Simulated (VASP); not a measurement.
# MgRe in VASP: single point with PBE

Aim: the single point of MgRe with PBE.

All numbers are computed with VASP 6.6.1; they aren't measurements. Logs are shortened: lines on timing, memory, paths and dates and some standing lists are left out, and cuts for length are marked.

### Step 1. The cell of the first run

The typed cell holds 4 atoms: a = 4.528 Å, b = 4.528 Å, c = 5.117 Å, α = 90.00°, β = 90.00°, γ = 120.00°.

The cell was generated, and may not be a known phase.

### Step 2. Single point, PBE

INCAR reads:

```
PREC     = Accurate       # precision mode
ENCUT    = 600            # plane-wave cutoff, eV
EDIFF    = 1E-6           # SCF threshold, eV
ISMEAR   = 0              # smearing method
SIGMA    = 0.2            # smearing width, eV
LREAL    = False          # projectors in reciprocal space
LASPH    = True           # aspherical terms in the spheres
NELM     = 120            # most SCF steps
ALGO     = Normal         # electronic algorithm
ISIF     = 2              # what is computed and relaxed
LWAVE    = False          # write WAVECAR
LCHARG   = True           # write CHGCAR
GGA      = PE             # functional
LELF     = True           # ELF
LVHAR    = True         
NBANDS   = 17             # bands
GGA_COMPAT= False
```

KPOINTS reads:

```
regular mesh
0
Gamma
  6 6 3
```

POSCAR reads:

```
MgRe
1.0
    4.5276385827     -0.0000000035      0.0000000000
   -2.2638192883      3.9210500335      0.0000000000
    0.0000000000      0.0000000000      5.1172633415
Mg Re
2 2
Direct
    0.3333333333      0.6666666667     -0.0574877378
    0.6666666667      0.3333333333      0.4425122622
    0.3333333333      0.6666666667      0.4424877278
    0.6666666667      0.3333333333      0.9424877278
```

Potentials or basis: VASP PAW PBE potentials, release 64 (Mg, Re).

Command:

```sh
cat potpaw_PBE.64/Mg/POTCAR potpaw_PBE.64/Re/POTCAR > POTCAR
mpirun -np 1 vasp_std > vasp.out
```

OUTCAR:

```text
PREC = Accurate
   ENCUT = 600
   EDIFF = 1E-6
   ISMEAR = 0
   LREAL = False
   LASPH = True
   NELM = 120
   ISIF = 2
   GGA = PE

 ion  position               nearest neighbor table
   1  0.333  0.667  0.943-   3 2.56   3 2.56   4 2.61   4 2.61   4 2.61
   2  0.667  0.333  0.443-   4 2.56   4 2.56   3 2.61   3 2.61   3 2.61
   3  0.333  0.667  0.442-   1 2.56   1 2.56   2 2.61   2 2.61   2 2.61
   4  0.667  0.333  0.942-   2 2.56   2 2.56   1 2.61   1 2.61   1 2.61

  LATTYP: Found a hexagonal cell.
 ALAT       =     4.5276385827
 C/A-ratio  =     1.1302278766

  Lattice vectors:

 A1 = (   4.5276385827,  -0.0000000035,   0.0000000000)
 A2 = (  -2.2638192883,   3.9210500335,   0.0000000000)
 A3 = (   0.0000000000,   0.0000000000,   5.1172633415)

Analysis of symmetry for initial positions (statically):
=====================================================================
 Subroutine PRICEL returns:
 Original cell was already a primitive cell.

 Routine SETGRP: Setting up the symmetry group for a
 hexagonal supercell.

 Subroutine GETGRP returns: Found 12 space group operations
 (whereof  6 operations were pure point group operations)
 out of a pool of 24 trial point group operations.

The static configuration has the point symmetry C_3v.
 The point group associated with its full space group is C_6v.

Analysis of symmetry for dynamics (positions and initial velocities):
=====================================================================
 Subroutine PRICEL returns:
 Original cell was already a primitive cell.

 Routine SETGRP: Setting up the symmetry group for a
 hexagonal supercell.

 Subroutine GETGRP returns: Found 12 space group operations
 (whereof  6 operations were pure point group operations)
 out of a pool of 24 trial point group operations.

The dynamic configuration has the point symmetry C_3v.
 The point group associated with its full space group is C_6v.

 Subroutine INISYM returns: Found 12 space group operations
 (whereof  6 operations are pure point group operations),
 and found     1 'primitive' translations

----------------------------------------------------------------------------------------

                                     Primitive cell

  volume of cell :      90.8473

  direct lattice vectors                    reciprocal lattice vectors
     4.527638583 -0.000000003  0.000000000     0.220865686  0.127516863  0.000000000
    -2.263819288  3.921050033  0.000000000     0.000000000  0.255033726  0.000000000
     0.000000000  0.000000000  5.117263342     0.000000000  0.000000000  0.195416951

  length of vectors
     4.527638583  4.527638583  5.117263342     0.255033726  0.255033726  0.195416951

  position of ions in fractional coordinates (direct lattice)
     0.333333333  0.666666667  0.942512262
     0.666666667  0.333333333  0.442512262
     0.333333333  0.666666667  0.442487728
     0.666666667  0.333333333  0.942487728

  ion indices of the primitive-cell ions
   primitive index   ion index
                 1           1
                 2           2
                 3           3
                 4           4

----------------------------------------------------------------------------------------

 KPOINTS: regular mesh

Automatic generation of k-mesh.
 Grid dimensions read from file:
 generate k-points for:    6    6    3

 Generating k-lattice:

  Cartesian coordinates                     Fractional coordinates (reciprocal lattice)
     0.036810948  0.021252810  0.000000000     0.166666667 -0.000000000  0.000000000
     0.000000000  0.042505621  0.000000000    -0.000000000  0.166666667  0.000000000
     0.000000000  0.000000000  0.065138984     0.000000000  0.000000000  0.333333333

  Length of vectors
     0.042505621  0.042505621  0.065138984

  Shift w.r.t. Gamma in fractional coordinates (k-lattice)
     0.000000000  0.000000000  0.000000000

 Subroutine IBZKPT returns following result:
 ===========================================

 Found     14 irreducible k-points:

 Following reciprocal coordinates:
            Coordinates               Weight
  0.000000  0.000000  0.000000      1.000000
  0.166667  0.000000  0.000000      6.000000
  0.333333 -0.000000  0.000000      6.000000
  0.500000  0.000000  0.000000      3.000000
  0.166667  0.166667  0.000000      6.000000
  0.333333  0.166667  0.000000     12.000000
  0.333333  0.333333  0.000000      2.000000
  0.000000  0.000000  0.333333      2.000000
  0.166667  0.000000  0.333333     12.000000
  0.333333 -0.000000  0.333333     12.000000
  0.500000  0.000000  0.333333      6.000000
  0.166667  0.166667  0.333333     12.000000
  0.333333  0.166667  0.333333     24.000000
  0.333333  0.333333  0.333333      4.000000
   k-points           NKPTS =     14   k-points in BZ     NKDIM =     14   number of bands    NBANDS=     17
   number of dos      NEDOS =    301   number of ions     NIONS =      4
   total plane-waves  NPLWV =  54432
   dimension x,y,z NGX =    36 NGY =   36 NGZ =   42
   dimension x,y,z NGXF=    72 NGYF=   72 NGZF=   84
   ions per type =               2   2
   NGX,Y,Z   is equivalent  to a cutoff of  13.22, 13.22, 13.64 a.u.
   NGXF,Y,Z  is equivalent  to a cutoff of  26.44, 26.44, 27.29 a.u.
 SYSTEM =  unknown system
   PREC   = accura    normal or accurate (medium, high low for compatibility)
   ISTART =      0    job   : 0-new  1-cont  2-samecut
   ICHARG =      2    charge: 1-file 2-atom 10-const
   ISPIN  =      1    spin polarized calculation?
   LNONCOLLINEAR =      F non collinear calculations
   LSORBIT =      F    spin-orbit coupling
   LASPH  =      T    aspherical Exc in radial PAW
   ENCUT  =  600.0 eV  44.10 Ry    6.64 a.u.   9.04  9.04 10.22*2*pi/ulx,y,z
   NELM   =    120;   NELMIN=  2; NELMDL= -5     # of ELM steps
   EDIFF  = 0.1E-05   stopping-criterion for ELM
   LREAL  =      F    real-space projection
   EDIFFG = 0.1E-04   stopping-criterion for IOM
   NSW    =      0    number of steps for IOM
   IBRION =     -1    ionic relax: 0-MD 1-quasi-New 2-CG
   NFREE  =      0    steps in history (QN), initial steepest desc. (CG)
   ISIF   =      2    stress and relaxation
   ISYM   =      2    0-nonsym 1-usesym 2-fastsym
   POTIM  = 0.5000    time-step for ionic-motion
   TEBEG  =    0.0;   TEEND  =   0.0 temperature during run
   PSTRESS=    0.0 pullay stress
   NELECT =      18.0000    total number of electrons
   NUPDOWN=      -1.0000    fix difference up-down
   EMIN   =  10.00;   EMAX   =-10.00  energy-range for DOS
   EFERMI =   0.00;   METHOD = LEGACY
   ISMEAR =     0;   SIGMA  =   0.20  broadening in eV -4-tet -1-fermi 0-gaus
   EFERMI_NEDOS =   21; number of points for ismear=-14 and -15
   IALGO  =     38    algorithm
   IMIX   =      4    mixing-type and parameters
     AMIX     =   0.40;   BMIX     =  1.00
     AMIX_MAG =   1.60;   BMIX_MAG =  1.00
  volume/ion in A,a.u.               =      22.71       153.27
  Fermi-wavevector in a.u.,A,eV,Ry     =   0.954395  1.803546 12.393148  0.910871
  Thomas-Fermi vector in A             =   2.083138
   LORBIT       =      0    0 simple, 1 ext, 2 COOP (PROOUT), +10 PAW based schemes
   GGA     = PE    functional components
   LHFCALC =     F    Hartree Fock is set to
   AEXX    =    0.0000 exact exchange contribution
   IVDW    =     0    specifies the selected vdW correction
   LEPSILON=     F    determine dielectric tensor
   LRPA    =     F    only Hartree local field effects (RPA)
 non-spin polarized calculation
 Gauss-broadening in eV      SIGMA  =   0.20
  energy-cutoff  :      600.00
  volume of cell :       90.85
 maximum number of plane-waves:      3051
   NGX = 19   NGY = 19   NGZ = 21

 number of electron      17.9999999 magnetization

 Free energy of the ion-electron system (eV)
  ---------------------------------------------------
  ext. energy  EPLUGINS =         0.00000000
  ---------------------------------------------------
  free energy    TOTEN  =       -18.31040724 eV

  energy without entropy =      -18.15437525  energy(sigma->0) =      -18.23239124

 E-fermi :   1.9256     XC(G=0):  -9.6614

 val. band max:        1.9086032851   @ k =   0.1667   0.0000   0.0000
 cond. band min:       1.9564429296   @ k =   0.3333  -0.0000   0.0000
 fundamental gap:      0.0478396445
 Fermi energy:         1.9256400330

 k-point     1 :       0.0000    0.0000    0.0000
  band No.  band energies     occupation
      1      -4.1478      2.00000
      2      -0.6585      2.00000
      3       0.9663      2.00000
      4       0.9663      2.00000
      5       0.9856      2.00000
      6       0.9856      2.00000
[... 9 lines left out ...]
     16       9.4281      0.00000
     17       9.4487      0.00000

 k-point     2 :       0.1667    0.0000    0.0000
  band No.  band energies     occupation
      1      -3.8669      2.00000
      2      -0.5534      2.00000
      3       0.7705      2.00000
      4       0.8498      2.00000
      5       0.8675      2.00000
      6       0.9657      2.00000
[... 9 lines left out ...]
     16       8.5138      0.00000
     17      10.1429      0.00000

 k-point     3 :       0.3333   -0.0000    0.0000
  band No.  band energies     occupation
      1      -3.1020      2.00000
      2      -0.6040      2.00000
      3       0.3445      2.00000
      4       0.5872      2.00000
      5       0.6543      2.00000
      6       1.0654      2.00000
[... 9 lines left out ...]
     16       7.1393      0.00000
     17       9.0386      0.00000

 k-point     4 :       0.5000    0.0000    0.0000
  band No.  band energies     occupation
      1      -2.4220      2.00000
      2      -1.0207      2.00000
      3       0.0951      2.00000
      4       0.4425      2.00000
      5       0.5692      2.00000
      6       1.4762      1.99852
[... 9 lines left out ...]
     16       6.3389      0.00000
     17       8.1277      0.00000
[... 143 lines left out ...]
      1      -2.6119      2.00000
      2      -0.7911      2.00000
      3      -0.0554      2.00000
      4       0.3429      2.00000
      5       0.6275      2.00000
      6       0.9552      2.00000
[... 9 lines left out ...]
     16       7.6208      0.00000
     17       9.1349      0.00000

 k-point    13 :       0.3333    0.1667    0.3333
  band No.  band energies     occupation
      1      -1.8374      2.00000
      2      -0.7075      2.00000
      3      -0.0785      2.00000
      4       0.3403      2.00000
      5       0.6090      2.00000
      6       1.1063      2.00000
[... 9 lines left out ...]
     16       6.9606      0.00000
     17       9.6740      0.00000

 k-point    14 :       0.3333    0.3333    0.3333
  band No.  band energies     occupation
      1      -1.1441      2.00000
      2      -1.1441      2.00000
      3       0.3235      2.00000
      4       0.3235      2.00000
      5       0.3956      2.00000
      6       0.7528      2.00000
[... 9 lines left out ...]
     16       6.0113      0.00000
     17      11.0835      0.00000

------------------------ aborting loop because EDIFF is reached ----------------------------------------

  FORCE on cell =-STRESS in cart. coord.  units (eV):
  Direction    XX          YY          ZZ          XY          YZ          ZX
  --------------------------------------------------------------------------------------
  -------------------------------------------------------------------------------------
  Total        0.1918712      0.1918712     -0.0233534      0.0000000      0.0000000      0.0000000
  in kB        3.3838301      3.3838301     -0.4118594      0.0000000      0.0000000      0.0000000
  external PRESSURE =       2.1186003 kB  Pullay stress =       0.0000000 kB

 VOLUME and BASIS-vectors are now :
 -----------------------------------------------------------------------------
  energy-cutoff  :      600.00
  volume of cell :       90.85
      direct lattice vectors                 reciprocal lattice vectors
     4.527638583 -0.000000003  0.000000000     0.220865686  0.127516863  0.000000000
    -2.263819288  3.921050033  0.000000000     0.000000000  0.255033726  0.000000000
     0.000000000  0.000000000  5.117263342     0.000000000  0.000000000  0.195416951

 POSITION                                       TOTAL-FORCE (eV/Angst)
 -----------------------------------------------------------------------------------
      0.00000      2.61403      4.82308         0.000000      0.000000     -0.001628
      2.26382      1.30702      2.26445        -0.000000      0.000000     -0.001628
      0.00000      2.61403      2.26433         0.000000     -0.000000      0.001628
      2.26382      1.30702      4.82296        -0.000000      0.000000      0.001628
 -----------------------------------------------------------------------------------
    total drift:                               -0.000000      0.000000     -0.000046

  FREE ENERGIE OF THE ION-ELECTRON SYSTEM (eV)
  ---------------------------------------------------
  free  energy   TOTEN  =       -18.3104072380 eV

  energy  without entropy=      -18.1543752462  energy(sigma->0) =      -18.23239124
```

It took 26 s on 1 thread of Intel Xeon 8481C, shared host; peak memory 0.23 GiB.

What came out:

* Free energy: -18.3104 eV
* Pressure: 0.2 GPa
* Band gap on the k mesh: zero (bands 9 and 10 overlap by 0.29 eV)

Levels at points of the mesh, in eV from the Fermi level:
```tsv
k point	band 7	band 8	band 9	band 10	band 11	band 12
(0.00, 0.00, 0.00)	-0.84	-0.84	-0.16	0.47	0.76	0.76
(0.50, 0.00, 0.00)	-0.43	-0.37	-0.28	0.23	0.43	1.17
```

Caveat: the k points lie up to 0.41 Å⁻¹ apart; spin-orbit coupling is left out, which moves the levels of the heavy elements.

The gap in the log of VASP goes by the Fermi energy; the results here count the filled bands.